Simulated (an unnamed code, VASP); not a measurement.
# One calculation of Cu, two programs

```
Cu
1.0
     2.47540    0.00000    0.00000
    -1.23770    2.14376    0.00000
     0.00000    0.00000    8.13827
Cu
4
Direct
  0.00000 0.00000 0.00000
  0.33333 0.66667 0.25000
  0.00000 0.00000 0.50000
  0.66667 0.33333 0.75000
```

Alike in both runs: functional PBEsol; dispersion D3(BJ); k mesh 11 × 11 × 3; occupations fermi-dirac, width 0.05 eV; no spin polarisation.

The unnamed code relaxed the structure, and its values are those at the end. VASP's run is a single point on that final structure, the one shown.

|  | VASP | unnamed code |
| --- | --- | --- |
| version | VASP 6.6.1 | unnamed code |
| potentials or method | VASP PAW PBE potentials, release 64 (Cu), cutoff 520 eV | plane waves, PAW |
| valence electrons in the cell | 44 | 76 |

```csv
,VASP,unnamed code,unnamed code less VASP
pressure (GPa),0.8,0.0,-0.83
```

VASP's potentials were made for PBE, not for PBEsol. VASP's potentials hold 44 valence electrons a cell and the unnamed code's 76, so a difference there can come from the potentials and not from the codes.
